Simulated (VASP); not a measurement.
Set up this calculation in VASP 6.6.1, as the native input.

```
Task                               : single point
Functional                         : PBE0
Potentials or basis                : VASP PAW PBE potentials, release 64 (B, N)
Cutoff                             : 520 eV
k mesh                             : 12 × 12 × 4
Occupations                        : gaussian, width 0.02 eV
Spin                               : no spin polarisation
Dipole correction                  : no
Grid for exact exchange (PRECFOCK) : Normal
Further INCAR settings             : ALGO = Normal; EDIFF = 1e-07; NBANDS = 16
Share of exact exchange            : 0.25
```

The system is BN.

```
CELL_PARAMETERS angstrom
2.50643 0.00000 0.00000
-1.25321 2.17063 0.00000
0.00000 0.00000 6.61412
ATOMIC_POSITIONS crystal
B 0.33333 0.66667 0.25000
B 0.66667 0.33333 0.75000
N 0.33333 0.66667 0.75000
N 0.66667 0.33333 0.25000
```

These files were run (other wordings do the same):

POSCAR

```
BN
1.0
    2.5064254183      0.0000000000      0.0000000000
   -1.2532127092      2.1706280850      0.0000000000
    0.0000000000      0.0000000000      6.6141241205
B N
2 2
Direct
    0.3333333333      0.6666666667      0.2500000000
    0.6666666667      0.3333333333      0.7500000000
    0.3333333333      0.6666666667      0.7500000000
    0.6666666667      0.3333333333      0.2500000000
```

INCAR.step1

```
SYSTEM = BN
PREC = Accurate
ENCUT = 520
EDIFF = 1E-5
ISMEAR = 0
SIGMA = 0.02
LREAL = .False.
LASPH = .True.
NELM = 80
ALGO = Normal
ISIF = 2
LWAVE = .True.
LCHARG = .False.
GGA = PE
NBANDS = 16
KPAR = 4
```

INCAR.step2

```
SYSTEM = BN
PREC = Accurate
ENCUT = 520
EDIFF = 1E-7
ISMEAR = 0
SIGMA = 0.02
LREAL = .False.
LASPH = .True.
NELM = 80
ALGO = Normal
ISIF = 2
LWAVE = .False.
LCHARG = .False.
GGA = PE
LHFCALC = .True.
AEXX = 0.25
PRECFOCK = Normal
ISTART = 1
NBANDS = 16
KPAR = 4
```

KPOINTS

```
Automatic mesh
0
Gamma
  12 12 4
  0 0 0
```

Potentials or basis: VASP PAW PBE potentials, release 64 (B, N).

The run is started by

```bash
$ cat potpaw_PBE.64/B/POTCAR potpaw_PBE.64/N/POTCAR > POTCAR
$ cp INCAR.step1 INCAR
$ mpirun -np 4 vasp_std > vasp.out
$ cp INCAR.step2 INCAR
$ mpirun -np 4 vasp_std > vasp.out
```

Results of the run:

- Pressure: -2.2 GPa
- Band gap on the k mesh: 6.32 eV (least direct gap 6.79 eV)

Caveat: the stress differs along the axes, from -4 to 2 GPa; the PAW data sets were made with another functional, which shifts forces and pressure a little; this functional lacks dispersion, which binds layers or chains, so the pressure and a relaxed spacing across them are unreliable.

It took 44 min on 4 MPI ranks on Intel(R) Xeon(R) Platinum 8488C (Sapphire Rapids), on a shared host, peak memory 0.21 GiB a rank.
